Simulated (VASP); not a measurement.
A run of VASP 6.6.1:

INCAR

```
PREC     = Accurate       # precision mode
ENCUT    = 520            # plane-wave cutoff, eV
EDIFF    = 1E-7           # SCF threshold, eV
ISMEAR   = 0              # smearing method
SIGMA    = 0.01           # smearing width, eV
LREAL    = False          # projectors in reciprocal space
LASPH    = True           # aspherical terms in the spheres
NELM     = 80             # most SCF steps
ALGO     = Normal         # electronic algorithm
ISIF     = 2              # what is computed and relaxed
LWAVE    = False          # write WAVECAR
LCHARG   = False          # write CHGCAR
LDIPOL   = True         
IDIPOL   = 3            
DIPOL    = 0.5 0.5 0.345
GGA      = CA             # functional
NBANDS   = 35             # bands
```

Contents of KPOINTS:

```
Automatic mesh
0
Gamma
  12 12 1
```

POSCAR

```
WSe2
1.0
    3.3476400000      0.0000000000      0.0000000000
   -1.6738200000      2.8991412827      0.0000000000
    0.0000000000      0.0000000000     43.4680000000
W Se
2 4
Direct
    0.3333333333      0.6666666667      0.4177165538
    0.6666666667      0.3333333333      0.2724463247
    0.6666666667      0.3333333333      0.4551499771
    0.6666666667      0.3333333333      0.3801997668
    0.3333333333      0.6666666667      0.3099631117
    0.3333333333      0.6666666667      0.2350129013
```

Potentials or basis: VASP PAW LDA potentials, release 64 (W_sv, Se).

The run is started by

```bash
$ cat potpaw_LDA.64/W_sv/POTCAR potpaw_LDA.64/Se/POTCAR > POTCAR
$ mpirun -np 1 vasp_std > vasp.out
```

Hardware: 1 thread of Intel(R) Xeon(R) Platinum 8488C (Sapphire Rapids) (shared host).

Q: How long does it take, and how much memory?

A: Run time: 6.7 min on 1 thread of Intel(R) Xeon(R) Platinum 8488C (Sapphire Rapids), with other jobs on the host, peak memory 0.55 GiB. Counts: scf iterations 25, k points 19.
